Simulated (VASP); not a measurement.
# PbO (P4/nmm) in VASP: notebook, part 2 of 2

VASP 6.6.1.

**3. Single point, PBEsol**

This run uses another cell than the first one, of 19.85 Å³/atom.

Input file INCAR:

```
SYSTEM = PbO
ALGO = Normal
EDIFF = 1E-6
ENCUT = 600
GGA = PS
GGA_COMPAT = .False.
ISIF = 2
ISMEAR = 0
LASPH = .True.
LCHARG = .False.
LREAL = .False.
LWAVE = .False.
NBANDS = 50
NELM = 120
PREC = Accurate
SIGMA = 0.1
```

Input file KPOINTS:

```
k-points
0
Gamma
  6 6 2
  0 0 0
```

Input file POSCAR:

```
PbO
1.0
    2.8161620157     -2.8161620101      0.0000000000
    2.8161620157      2.8161620101      0.0000000000
    0.0000000000      0.0000000000     10.0122439677
Pb O
4 4
Direct
    0.7499992894      0.2500007106      0.8682977490
    0.2500007106      0.7499992894      0.1317022510
    0.7500007106      0.2499992894      0.3682977490
    0.2499992894      0.7500007106      0.6317022510
    0.2500023930      0.2499976070      0.2500000000
    0.7499976070      0.7500023930      0.7500000000
    0.2499976070      0.2500023930      0.7500000000
    0.7500023930      0.7499976070      0.2500000000
```

Potentials or basis: VASP PAW PBE potentials, release 64 (Pb_d, O).

Started as:

```
$ cat potpaw_PBE.64/Pb_d/POTCAR potpaw_PBE.64/O/POTCAR > POTCAR
$ mpirun -np 1 vasp_std > vasp.out
```

OUTCAR:

```text
SYSTEM = PbO
   EDIFF = 1E-6
   ENCUT = 600
   GGA = PS
   ISIF = 2
   ISMEAR = 0
   LASPH = .True.
   LREAL = .False.
   NELM = 120
   PREC = Accurate

 ion  position               nearest neighbor table
   1  0.750  0.250  0.868-   6 2.32   7 2.32   6 2.32   7 2.32   4 3.68   4 3.68   4 3.68   4 3.68
                             2 3.86   2 3.86   2 3.86   2 3.86
   2  0.250  0.750  0.132-   5 2.32   8 2.32   8 2.32   5 2.32   3 3.68   3 3.68   3 3.68   3 3.68
                             1 3.86   1 3.86   1 3.86   1 3.86
   3  0.750  0.250  0.368-   5 2.32   8 2.32   5 2.32   8 2.32   2 3.68   2 3.68   2 3.68   2 3.68
                             4 3.86   4 3.86   4 3.86   4 3.86
[... 1290 lines left out ...]
  external PRESSURE =       4.2491216 kB  Pullay stress =       0.0000000 kB

 VOLUME and BASIS-vectors are now :
 -----------------------------------------------------------------------------
  energy-cutoff  :      600.00
  volume of cell :      158.81
      direct lattice vectors                 reciprocal lattice vectors
     2.816162016 -2.816162010  0.000000000     0.177546603 -0.177546604  0.000000000
     2.816162016  2.816162010  0.000000000     0.177546603  0.177546604  0.000000000
     0.000000000  0.000000000 10.012243968     0.000000000  0.000000000  0.099877710

 POSITION                                       TOTAL-FORCE (eV/Angst)
 -----------------------------------------------------------------------------------
      2.81616     -1.40808      8.69361        -0.000000      0.000000      0.040715
      2.81616      1.40808      1.31864         0.000000      0.000000     -0.040715
      2.81616     -1.40809      3.68749         0.000000      0.000000      0.040715
      2.81616      1.40809      6.32476         0.000000      0.000000     -0.040715
      1.40808     -0.00001      2.50306        -0.000000      0.000000      0.000000
      4.22424      0.00001      7.50918        -0.000000     -0.000000      0.000000
      1.40808      0.00001      7.50918         0.000000     -0.000000      0.000000
      4.22424     -0.00001      2.50306        -0.000000     -0.000000      0.000000
 -----------------------------------------------------------------------------------
    total drift:                                0.000000      0.029127      0.010267

  FREE ENERGIE OF THE ION-ELECTRON SYSTEM (eV)
  ---------------------------------------------------
  free  energy   TOTEN  =       -45.7540019958 eV

  energy  without entropy=      -45.7540019958  energy(sigma->0) =      -45.75400200
```

OSZICAR:

```text
N       E                     dE             d eps       ncg     rms          rms(c)
DAV:   1     0.117075438355E+04    0.11708E+04   -0.41344E+04  2008   0.212E+03
DAV:   2     0.163793180671E+03   -0.10070E+04   -0.96443E+03  2064   0.573E+02
DAV:   3    -0.365086284940E+02   -0.20030E+03   -0.18719E+03  2522   0.265E+02
DAV:   4    -0.535329248638E+02   -0.17024E+02   -0.16794E+02  2640   0.764E+01
DAV:   5    -0.539083533885E+02   -0.37543E+00   -0.37492E+00  2390   0.123E+01    0.160E+01
DAV:   6    -0.460268073066E+02    0.78815E+01   -0.34791E+01  2756   0.417E+01    0.705E+00
DAV:   7    -0.458494764169E+02    0.17733E+00   -0.50545E+00  2536   0.125E+01    0.372E+00
DAV:   8    -0.458099684948E+02    0.39508E-01   -0.15382E+00  3048   0.657E+00    0.163E+00
DAV:   9    -0.457500299210E+02    0.59939E-01   -0.17859E-01  2898   0.370E+00    0.340E-01
DAV:  10    -0.457543582645E+02   -0.43283E-02   -0.31002E-02  2378   0.935E-01    0.139E-01
DAV:  11    -0.457540315307E+02    0.32673E-03   -0.32391E-03  3254   0.471E-01    0.623E-02
DAV:  12    -0.457540622259E+02   -0.30695E-04   -0.48777E-04  2598   0.143E-01    0.700E-02
DAV:  13    -0.457540049096E+02    0.57316E-04   -0.16755E-04  3220   0.912E-02    0.163E-02
DAV:  14    -0.457540037367E+02    0.11729E-05   -0.18887E-05  2780   0.401E-02    0.773E-03
DAV:  15    -0.457540016778E+02    0.20589E-05   -0.27170E-06  1958   0.189E-02    0.211E-03
DAV:  16    -0.457540019958E+02   -0.31800E-06   -0.95579E-07  1158   0.568E-03
   1 F= -.45754002E+02 E0= -.45754002E+02  d E =-.165812E-12
```

stdout:

```text
POSCAR found type information on POSCAR PbO
 POSCAR found :  2 types and       8 ions
 scaLAPACK will be used
 -----------------------------------------------------------------------------
|                                                                             |
|                                                                             |
|     You enforced a specific xc type in the INCAR file but a different       |
|     I HOPE YOU KNOW WHAT YOU ARE DOING!                                     |
|                                                                             |
 -----------------------------------------------------------------------------

 LDA part: xc-table for (Slater+PW92), standard interpolation
 POSCAR, INCAR and KPOINTS ok, starting setup
 FFT: planning ... GRIDC
 FFT: planning ... GRID_SOFT
 FFT: planning ... GRID
 WAVECAR not read
 entering main loop
```

It took 5 min on 1 thread of Oxide Virtual Turin-like, shared host; peak memory 0.31 GiB.

What came out:

* Free energy: -45.7540 eV
* Pressure: 0.4 GPa
* Largest force: 0.041 eV/Å
* Band gap on the k mesh: 1.18 eV

Forces in eV/Å, atoms in the order of the input:
```
Pb   0.000  0.000  0.041
Pb   0.000  0.000 -0.041
Pb   0.000  0.000  0.041
Pb   0.000  0.000 -0.041
O    0.000  0.000  0.000
O    0.000  0.000  0.000
O    0.000  0.000  0.000
O    0.000  0.000  0.000
```

Caveat: the PAW data sets were made with another functional, which shifts forces and pressure a little; spin-orbit coupling is left out, which moves the levels of the heavy elements. A k mesh can miss the band edges.

**4. Single point, PBEsol**

This run uses another cell than the first one, of 20.16 Å³/atom.

Input file INCAR:

```
  PREC = Accurate
  ENCUT = 600
  EDIFF = 1E-6
  ISMEAR = 0
  SIGMA = 0.02
  LREAL = False
  LASPH = True
  NELM = 120
  ALGO = Normal
  ISIF = 2
  LWAVE = False
  LCHARG = True
  GGA = PS
  LELF = True
  LVHAR = True
  NBANDS = 50
  GGA_COMPAT = False
```

Input file KPOINTS:

```
regular mesh
0
Gamma
  8 8 4
```

Input file POSCAR:

```
PbO
1.0
    2.8201423582     -2.8201423582      0.0000000000
    2.8201423582      2.8201423582      0.0000000000
    0.0000000000      0.0000000000     10.1412666477
Pb O
4 4
Direct
    0.7500000000      0.2500000000      0.8668116917
    0.2500000000      0.7500000000      0.1331883083
    0.7500000000      0.2500000000      0.3668116917
    0.2500000000      0.7500000000      0.6331883083
    0.2500000000      0.2500000000      0.2500000000
    0.7500000000      0.7500000000      0.7500000000
    0.2500000000      0.2500000000      0.7500000000
    0.7500000000      0.7500000000      0.2500000000
```

Started as:

```
$ cat potpaw_PBE.64/Pb_d/POTCAR potpaw_PBE.64/O/POTCAR > POTCAR
$ mpirun -np 1 vasp_std > vasp.out
```

It took 11 min on 1 thread of Oxide Virtual Turin-like, shared host; peak memory 0.46 GiB.

Results (log left out):

- Free energy: -45.7582 eV
- Pressure: 0.0 GPa
- Largest force: 0.030 eV/Å
- Band gap on the k mesh: 1.23 eV

Forces on the atoms (eV/Å):
```
Pb   0.000  0.000  0.030
Pb   0.000  0.000 -0.030
Pb   0.000  0.000  0.030
Pb   0.000  0.000 -0.030
O    0.000  0.000  0.000
O    0.000  0.000  0.000
O    0.000  0.000  0.000
O    0.000  0.000  0.000
```

Levels at points of the mesh, in eV from the valence-band top:
```tsv
k point	band 36	band 37	band 38	band 39	band 40	band 41	band 42	band 43	band 44	band 45
(0.00, 0.00, 0.00)	-1.69	-1.66	-1.66	-0.92	-0.01	1.83	2.24	4.04	4.04	4.22
(0.50, 0.00, 0.00)	-2.98	-1.63	-1.63	-0.98	-0.98	3.01	3.01	3.31	3.31	6.32
(0.50, 0.50, 0.00)	-1.64	-1.03	-1.03	-1.03	-1.03	1.23	1.23	3.46	3.46	4.59
(0.00, 0.00, 0.50)	-1.67	-1.67	-1.67	-0.35	-0.35	1.92	1.92	4.59	4.59	4.59
(0.50, 0.00, 0.50)	-3.00	-1.26	-1.26	-1.26	-1.26	3.15	3.15	3.15	3.15	6.49
(0.50, 0.50, 0.50)	-1.93	-1.03	-1.03	-1.03	-1.03	2.03	2.03	2.03	2.03	5.47
```

Caveat: the PAW data sets were made with another functional, which shifts forces and pressure a little; spin-orbit coupling is left out, which moves the levels of the heavy elements. A k mesh can miss the band edges.

**5. Overview**

| cell | k mesh | smearing | gap on the mesh (eV) | pressure (GPa) | largest force (eV/Å) |
| --- | --- | --- | --- | --- | --- |
| a = 3.889, b = 3.889, c = 9.711 Å, 8 atoms, atomic positions A | 6 × 6 × 2 | gaussian 0.1 eV | 0.91 | 6.3 | 0.68 |
| a = 3.983, b = 3.983, c = 10.012 Å, 8 atoms, atomic positions B | 6 × 6 × 2 | gaussian 0.1 eV | 1.18 | 0.4 | 0.04 |
| a = 3.988, b = 3.988, c = 10.141 Å, 8 atoms, atomic positions C | 8 × 8 × 4 | gaussian 0.02 eV | 1.23 | 0.0 | 0.03 |

Alike in all rows: task single point; level PBEsol; potentials or basis VASP PAW PBE potentials, release 64 (Pb_d, O); no spin polarisation; cutoff (eV) 600.

Caveats: the PAW data sets were made with another functional, which shifts forces and pressure a little; spin-orbit coupling is left out, which moves the levels of the heavy elements; the cell stands under pressure (at least some runs).

Absolute energies hang on the potentials; compare differences alone.
